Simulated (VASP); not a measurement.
Wanted: the native input for a VASP 6.6.1 run.

```yaml
Task: single point
Functional: PBE
Potentials_or_basis: VASP PAW PBE potentials, release 64 (Hf_pv, Si, O)
Cutoff: 600 eV
k_mesh: 4 × 4 × 4
Occupations: gaussian, width 0.2 eV
Spin: no spin polarisation
Dipole_correction: no
Further_INCAR_settings: ALGO = Normal; EDIFF = 1e-06; NBANDS = 26
```

The structure of HfSi3O2 lies in POSCAR:

```
HfSi3O2
1.0
    6.1724065566     -0.0000000035      0.0000000000
   -3.0862032752      5.3454608823      0.0000000000
    0.0000000000      0.0000000000      2.5692452172
Hf Si O
1 3 2
Direct
    0.0000000000      0.0000000000      0.5000000000
    0.5000000000      0.0000000000      0.5000000000
    0.0000000000      0.5000000000      0.5000000000
    0.5000000000      0.5000000000      0.5000000000
    0.3333333333      0.6666666667      0.5000000000
    0.6666666667      0.3333333333      0.5000000000
```

The cell was generated, and may not be a known phase.

One way to write it, as run:

INCAR

```
SYSTEM = HfSi3O2
PREC = Accurate
ENCUT = 600
EDIFF = 1E-6
ISMEAR = 0
SIGMA = 0.2
LREAL = .FALSE.
LASPH = .TRUE.
NELM = 120
ALGO = Normal
ISIF = 2
LWAVE = .FALSE.
LCHARG = .TRUE.
GGA = PE
LELF = .TRUE.
LVHAR = .TRUE.
NBANDS = 26
GGA_COMPAT = .FALSE.
```

KPOINTS

```
Automatic mesh
0
G
  4 4 4
  0 0 0
```

Potentials or basis: VASP PAW PBE potentials, release 64 (Hf_pv, Si, O).

The run is started by

```bash
$ cat potpaw_PBE.64/Hf_pv/POTCAR potpaw_PBE.64/Si/POTCAR potpaw_PBE.64/O/POTCAR > POTCAR
$ mpirun -np 1 vasp_std > vasp.out
```

Results of the run:

The pressure is 0.0 GPa. The band gap on the k mesh is zero (bands 17 and 18 overlap by 2.50 eV).

Caveat: the k points lie up to 0.61 Å⁻¹ apart, too coarse for converged energies and pressures of a metal; spin-orbit coupling is left out, which moves the levels of the heavy elements.

Run time: 26 s on 1 thread of Intel Xeon 8481C, with other jobs on the host, peak memory 0.25 GiB.
